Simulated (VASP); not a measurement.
Here is a VASP 6.6.1 calculation.

The input INCAR:

```
SYSTEM = AlCo
PREC = Accurate
ENCUT = 690
EDIFF = 1E-6
ISMEAR = 0
SIGMA = 0.15
LREAL = .FALSE.
LASPH = .TRUE.
NELM = 120
ALGO = Normal
ISIF = 2
LWAVE = .FALSE.
LCHARG = .TRUE.
GGA = PS
LELF = .TRUE.
LVHAR = .TRUE.
NBANDS = 17
GGA_COMPAT = .FALSE.
```

File KPOINTS:

```
Automatic mesh
0
G
  18 18 18
  0 0 0
```

The input POSCAR:

```
AlCo
1.0
    2.9601878770     -0.5920375754     -0.5920375754
   -0.5920375754      2.9601878770     -0.5920375754
   -0.5920375754     -0.5920375754      2.9601878770
Al Co
1 1
Direct
    0.0000000000      0.0000000000      0.0000000000
    0.5000000000      0.5000000000      0.5000000000
```

Potentials or basis: VASP PAW PBE potentials, release 64 (Al, Co_sv).

Run with:

```console
$ cat potpaw_PBE.64/Al/POTCAR potpaw_PBE.64/Co_sv/POTCAR > POTCAR
$ mpirun -np 1 vasp_std > vasp.out
```

**Question.** Estimate the pressure.

**Answer.** 157.3 GPa.

**Question.** Estimate the band gap on the k mesh.

**Answer.** Zero (bands 10 and 11 overlap by 1.45 eV).

Stress tensor (GPa, compression positive):
```
157.26 194.39 194.39
194.39 157.26 194.39
194.39 194.39 157.26
```

Caveat: atoms lie so close that the PAW spheres overlap strongly, which falsifies energies and pressures; the cell stands under pressure; the PAW data sets were made with another functional, which shifts forces and pressure a little; the run has no spin polarisation. Spin polarisation is off, so any magnetic state and its effect on volume and gap are missing.

Time and hardware: the PBEsol single point behind this (2 atoms in its input) took 3.2 min of wall time on one MPI rank of Intel Xeon Platinum 8559C (Emerald Rapids). The host was shared with other jobs.
